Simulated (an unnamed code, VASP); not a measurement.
# One calculation of Ir, two programs

File INCAR:

```
  PREC = Accurate
  ENCUT = 520
  EDIFF = 1E-7
  ISMEAR = -1
  SIGMA = 0.1
  LREAL = F
  LASPH = T
  NELM = 80
  ALGO = Normal
  ISIF = 2
  LWAVE = F
  LCHARG = F
  NBANDS = 10
```

File KPOINTS:

```
Automatic mesh
0
Gamma
  14 14 14
```

Contents of POSCAR:

```
Ir
1.0
    0.0000000000      1.9060927672      1.9060927672
    1.9060927672      0.0000000000      1.9060927672
    1.9060927672      1.9060927672      0.0000000000
Ir
1
Direct
    0.0000000000      0.0000000000      0.0000000000
```

Input for the unnamed code:

```yaml
crystal:
  lattice:
    - [0.0, 1.9060927672, 1.9060927672]
    - [1.9060927672, 0.0, 1.9060927672]
    - [1.9060927672, 1.9060927672, 0.0]
  atoms:
    - { symbol: Ir, position: [0.0, 0.0, 0.0] }
hamiltonian:
  xc: lda
  pseudopotentials:
    kind: paw
    paw:
      Ir: "pseudopotentials/Ir.paw"
basis:
  ecutwfc: 800
  fft_grid_basis: typed
kpoints:
  mp_grid: { grid: [14, 14, 14], shift: [0, 0, 0] }
magnetization:
  spin_polarized: false
scf:
  occupations: { method: fermi_dirac, width: 0.1 }
  lower_state_search: "off"
output:
  stress: true
```

Alike in both runs: task single point; functional LDA; k mesh 14 × 14 × 14; occupations fermi-dirac, width 0.1 eV; no spin polarisation.

|  | VASP | unnamed code |
| --- | --- | --- |
| version | VASP 6.6.1 | unnamed code |
| potentials or method | VASP PAW LDA potentials, release 64 (Ir), cutoff 520 eV | plane waves (800 eV) with PAW, scalar-relativistic |
| valence electrons in the cell | 9 | 17 |

|  | VASP | unnamed code | unnamed code less VASP |
| --- | --- | --- | --- |
| pressure (GPa) | 2.6 | 0.0 | -2.63 |

LDA's correlation is that of Perdew and Zunger in VASP and of Perdew and Wang (1992) in the unnamed code. VASP's potentials hold 9 valence electrons a cell and the unnamed code's 17, so a difference there can come from the potentials and not from the codes.

Neither program's run includes spin-orbit coupling.

Cost of the runs:

- unnamed code: 1.1 s of wall time on 2 threads of an Arm Neoverse V2, started by `dft run input.yaml --threads 2 --pin off --max-ram 5120MiB --backend cpu --events-out ev --progress --plain --runs-dir out`.

Each time is that of a single run on a host shared with other jobs, which can slow it. A time includes anything else that the run computed. The unnamed code was a development build. These times show the scale of the cost.
